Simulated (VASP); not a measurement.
# CdTe (CdTe (110), 3 layers) in VASP: further runs, part 2 of 2

VASP 6.6.1. The steps go on from the part before.

**3. Single point, PBE**

The input, INCAR:

```
PREC = Accurate
ENCUT = 520
EDIFF = 1E-6
ISMEAR = -1
SIGMA = 0.02
LREAL = F
LASPH = T
NELM = 100
ALGO = Normal
ISIF = 2
LWAVE = F
LCHARG = F
LDIPOL = T
IDIPOL = 3
DIPOL = 0.5 0.5 0.500
GGA = PE
NBANDS = 36
```

The input, KPOINTS:

```
regular mesh
0
Gamma
  6 4 1
```

The input, POSCAR:

```
CdTe
1.0
    4.6780529383      0.0000000000      0.0000000000
    0.0000000000      6.6157659109      0.0000000000
    0.0000000000      0.0000000000     20.6781000000
Cd Te
3 3
Direct
    0.2500000000      0.1250000000      0.3868838786
    0.7500000000      0.6250000000      0.5000000000
    0.2500000000      0.1250000000      0.6131161214
    0.7500000000      0.8750000000      0.3868838786
    0.2500000000      0.3750000000      0.5000000000
    0.7500000000      0.8750000000      0.6131161214
```

Potentials or basis: VASP PAW PBE potentials, release 64 (Cd, Te).

Run with:

```sh
$ cat potpaw_PBE.64/Cd/POTCAR potpaw_PBE.64/Te/POTCAR > POTCAR
$ mpirun -np 1 vasp_std > vasp.out
```

OUTCAR:

```text
PREC = Accurate
   ENCUT = 520
   EDIFF = 1E-6
   ISMEAR = -1
   LREAL = F
   LASPH = T
   NELM = 100
   ISIF = 2
   GGA = PE

 ion  position               nearest neighbor table
   1  0.250  0.125  0.387-   4 2.86   4 2.86   5 2.86
   2  0.750  0.625  0.500-   5 2.86   5 2.86   6 2.86   4 2.86
   3  0.250  0.125  0.613-   6 2.86   6 2.86   5 2.86
   4  0.750  0.875  0.387-   1 2.86   1 2.86   2 2.86
   5  0.250  0.375  0.500-   2 2.86   2 2.86   3 2.86   1 2.86
   6  0.750  0.875  0.613-   3 2.86   3 2.86   2 2.86

  LATTYP: Found a simple orthorhombic cell.
 ALAT       =     4.6780529383
 B/A-ratio  =     1.4142135624
 C/A-ratio  =     4.4202364259

  Lattice vectors:

 A1 = (   4.6780529383,   0.0000000000,   0.0000000000)
 A2 = (   0.0000000000,   6.6157659109,   0.0000000000)
 A3 = (   0.0000000000,   0.0000000000,  20.6781000000)

Analysis of symmetry for initial positions (statically):
=====================================================================
 Subroutine PRICEL returns:
 Original cell was already a primitive cell.

[... 176 lines left out ...]

 k-point     1 :       0.0000    0.0000    0.0000
  band No.  band energies     occupation
      1     -13.4117      2.00000
      2     -12.7320      2.00000
      3     -12.7062      2.00000
      4     -10.8533      2.00000
      5     -10.8474      2.00000
      6     -10.8434      2.00000
[... 457 lines left out ...]
     35       2.6145      0.00000
     36       3.1331      0.00000

------------------------ aborting loop because EDIFF is reached ----------------------------------------

 vacuum level on the upper side and lower side of the slab       (xc-potential included)        -0.035        -0.035

  FORCE on cell =-STRESS in cart. coord.  units (eV):
  Direction    XX          YY          ZZ          XY          YZ          ZX
  --------------------------------------------------------------------------------------
  -------------------------------------------------------------------------------------
  Total       -2.1316313     -1.9836494      0.5710785      0.0000000      0.0000000      0.0000000
  in kB       -5.3366261     -4.9661475      1.4297184      0.0000000      0.0000000      0.0000000
  external PRESSURE =      -2.9576850 kB  Pullay stress =       0.0000000 kB

 VOLUME and BASIS-vectors are now :
 -----------------------------------------------------------------------------
  energy-cutoff  :      520.00
  volume of cell :      639.96
      direct lattice vectors                 reciprocal lattice vectors
     4.678052938  0.000000000  0.000000000     0.213764148  0.000000000  0.000000000
     0.000000000  6.615765911  0.000000000     0.000000000  0.151154079  0.000000000
     0.000000000  0.000000000 20.678100000     0.000000000  0.000000000  0.048360343

 POSITION                                       TOTAL-FORCE (eV/Angst)
 -----------------------------------------------------------------------------------
      1.16951      0.82697      8.00002         0.000000     -0.821759      0.623225
      3.50854      4.13485     10.33905         0.000000      0.325893      0.000000
      1.16951      0.82697     12.67808         0.000000     -0.821759     -0.623225
      3.50854      5.78880      8.00002        -0.000000      0.404569     -0.747276
      1.16951      2.48091     10.33905         0.000000      0.508487      0.000000
      3.50854      5.78880     12.67808        -0.000000      0.404569      0.747276
 -----------------------------------------------------------------------------------
    total drift:                                0.000000      0.000832     -0.000000

  FREE ENERGIE OF THE ION-ELECTRON SYSTEM (eV)
  ---------------------------------------------------
  free  energy   TOTEN  =       -12.7604485187 eV

  energy  without entropy=      -12.7604485182  energy(sigma->0) =      -12.76044852

 vacuum level on the upper side and lower side of the slab         2.200         2.200
```

OSZICAR:

```text
N       E                     dE             d eps       ncg     rms          rms(c)
DAV:   1     0.390283034470E+03    0.39028E+03   -0.18745E+04   864   0.111E+03
DAV:   2     0.208430370452E+02   -0.36944E+03   -0.35673E+03  1060   0.252E+02
DAV:   3    -0.131415136076E+02   -0.33985E+02   -0.33782E+02   972   0.819E+01
[... 13 lines left out ...]
DAV:  17    -0.127604340153E+02   -0.26015E-04   -0.18120E-06   736   0.413E-03    0.432E-03
DAV:  18    -0.127604449614E+02   -0.10946E-04   -0.11124E-06   724   0.213E-03    0.169E-03
DAV:  19    -0.127604472408E+02   -0.22794E-05   -0.14023E-07   736   0.108E-03    0.243E-03
DAV:  20    -0.127604483694E+02   -0.11286E-05   -0.15162E-07   640   0.916E-04    0.913E-04
DAV:  21    -0.127604485187E+02   -0.14925E-06   -0.19777E-08   688   0.429E-04
   1 F= -.12760449E+02 E0= -.12760449E+02  d E =-.441682E-09
```

Run time: 3.6 min. Hardware: 1 thread of AMD EPYC 9R45 (Zen 5), shared host; peak memory 0.68 GiB.

What came out:

```yaml
Free_energy: -12.7604 eV
Largest_force: 1.031 eV/Å
Band_gap_on_the_k_mesh: 0.77 eV, direct
```

Forces in eV/Å, atoms in the order of the input:
```
Cd   0.000 -0.822  0.623
Cd   0.000  0.326  0.000
Cd   0.000 -0.822 -0.623
Te   0.000  0.405 -0.747
Te   0.000  0.508  0.000
Te   0.000  0.405  0.747
```

Levels at points of the mesh, in eV from the valence-band top:
```tsv
k point	band 23	band 24	band 25	band 26	band 27	band 28	band 29	band 30	band 31	band 32
(0.00, 0.00, 0.00)	-1.26	-0.62	-0.41	-0.19	0.00	0.77	2.11	2.93	3.44	3.89
(0.50, 0.00, 0.00)	-1.59	-1.38	-1.23	-0.62	-0.04	1.57	2.11	3.30	3.31	3.64
(0.00, 0.50, 0.00)	-0.82	-0.53	-0.41	-0.38	-0.14	1.44	1.59	2.76	3.45	3.56
(0.50, 0.50, 0.00)	-1.47	-1.34	-1.14	-0.57	-0.02	1.04	2.29	3.13	4.46	4.70
```

Caveat: spin-orbit coupling is left out, which moves the levels of the heavy elements.

**4. Single point, PBE**

The input, INCAR:

```
ALGO = Normal
DIPOL = 0.5 0.5 0.500
EDIFF = 1E-7
ENCUT = 520
GGA = PE
IDIPOL = 3
ISIF = 2
ISMEAR = -1
LASPH = T
LCHARG = T
LDIPOL = T
LELF = T
LREAL = F
LVACPOTAV = T
LVHAR = T
LWAVE = F
NBANDS = 36
NELM = 60
PREC = Accurate
SIGMA = 0.02
```

The input, KPOINTS:

```
k-points
0
Gamma
  6 4 1
```

The input, POSCAR:

```
CdTe
1.0
    4.6780529383      0.0000000000      0.0000000000
    0.0000000000      6.6157659109      0.0000000000
    0.0000000000      0.0000000000     20.6781000000
Cd Te
3 3
Direct
    0.2500000000      0.0847967788      0.4110102553
    0.7500000000      0.6696327061      0.4999966592
    0.2500000000      0.0848050016      0.5889874455
    0.7500000000      0.8759841736      0.3781483870
    0.2500000000      0.4087919991      0.5000028109
    0.7500000000      0.8759893408      0.6218544422
```

Run with:

```sh
$ cat potpaw_PBE.64/Cd/POTCAR potpaw_PBE.64/Te/POTCAR > POTCAR
$ mpirun -np 1 vasp_std > vasp.out
```

It took 4.3 min on 1 thread of AMD EPYC 9R45 (Zen 5), shared host; peak memory 0.67 GiB.

Results (log left out):

```yaml
Free_energy: -13.5792 eV
Largest_force: 0.031 eV/Å
Band_gap_on_the_k_mesh: 1.47 eV, direct
```

Forces in eV/Å, atoms in the order of the input:
```
Cd   0.000  0.014  0.000
Cd   0.000  0.003  0.001
Cd   0.000  0.013  0.000
Te   0.000 -0.019 -0.024
Te   0.000  0.008  0.000
Te   0.000 -0.019  0.023
```

Levels at points of the mesh, in eV from the valence-band top:
```tsv
k point	band 24	band 25	band 26	band 27	band 28	band 29	band 30	band 31
(0.00, 0.00, 0.00)	-0.57	-0.52	-0.50	0.00	1.47	2.54	2.66	3.14
(0.50, 0.00, 0.00)	-1.15	-1.06	-1.06	-0.60	1.90	2.68	3.13	3.13
(0.00, 0.50, 0.00)	-0.69	-0.64	-0.56	-0.35	2.03	2.04	2.55	3.58
(0.50, 0.50, 0.00)	-1.54	-1.22	-0.57	-0.48	2.04	3.11	3.27	3.32
```

Caveat: spin-orbit coupling is left out, which moves the levels of the heavy elements.

**5. Single point, PBE**

The input, INCAR:

```
PREC     = Accurate       # precision mode
ENCUT    = 520            # plane-wave cutoff, eV
EDIFF    = 1E-6           # SCF threshold, eV
ISMEAR   = -1             # smearing method
SIGMA    = 0.02           # smearing width, eV
LREAL    = F              # projectors in reciprocal space
LASPH    = T              # aspherical terms in the spheres
NELM     = 100            # most SCF steps
ALGO     = Normal         # electronic algorithm
ISIF     = 2              # what is computed and relaxed
LWAVE    = F              # write WAVECAR
LCHARG   = F              # write CHGCAR
LDIPOL   = T            
IDIPOL   = 3            
DIPOL    = 0.5 0.5 0.500
GGA      = PE             # functional
NBANDS   = 36             # bands
```

The input, KPOINTS:

```
regular mesh
0
Gamma
  6 4 1
```

The input, POSCAR:

```
CdTe
1.0
    4.6780529383      0.0000000000      0.0000000000
    0.0000000000      6.6157659109      0.0000000000
    0.0000000000      0.0000000000     20.6781000000
Cd Te
3 3
Direct
    0.2500000000      0.0850935329      0.4109630782
    0.7500000000      0.6698935747      0.5000009578
    0.2500000000      0.0850808900      0.5890387980
    0.7500000000      0.8755876823      0.3780860802
    0.2500000000      0.4087615772      0.5000002858
    0.7500000000      0.8755827429      0.6219108000
```

Run with:

```sh
$ cat potpaw_PBE.64/Cd/POTCAR potpaw_PBE.64/Te/POTCAR > POTCAR
$ mpirun -np 1 vasp_std > vasp.out
```

It took 3.5 min on 1 thread of AMD EPYC 9R45 (Zen 5), shared host; peak memory 0.68 GiB.

Results (log left out):

```yaml
Free_energy: -13.5793 eV
Largest_force: 0.021 eV/Å
Band_gap_on_the_k_mesh: 1.46 eV, direct
```

Forces in eV/Å, atoms in the order of the input:
```
Cd   0.000  0.000 -0.005
Cd   0.000  0.000  0.000
Cd   0.000  0.000  0.004
Te   0.000 -0.006 -0.019
Te   0.000  0.012  0.000
Te   0.000 -0.006  0.020
```

Levels at points of the mesh, in eV from the valence-band top:
```
           k point  band 24  band 25  band 26  band 27  band 28  band 29  band 30  band 31
(0.00, 0.00, 0.00)    -0.57    -0.52    -0.51     0.00     1.46     2.53     2.66     3.14
(0.50, 0.00, 0.00)    -1.15    -1.07    -1.06    -0.60     1.90     2.67     3.12     3.13
(0.00, 0.50, 0.00)    -0.69    -0.64    -0.55    -0.35     2.03     2.04     2.55     3.57
(0.50, 0.50, 0.00)    -1.54    -1.22    -0.57    -0.48     2.03     3.11     3.27     3.32
```

Caveat: spin-orbit coupling is left out, which moves the levels of the heavy elements.
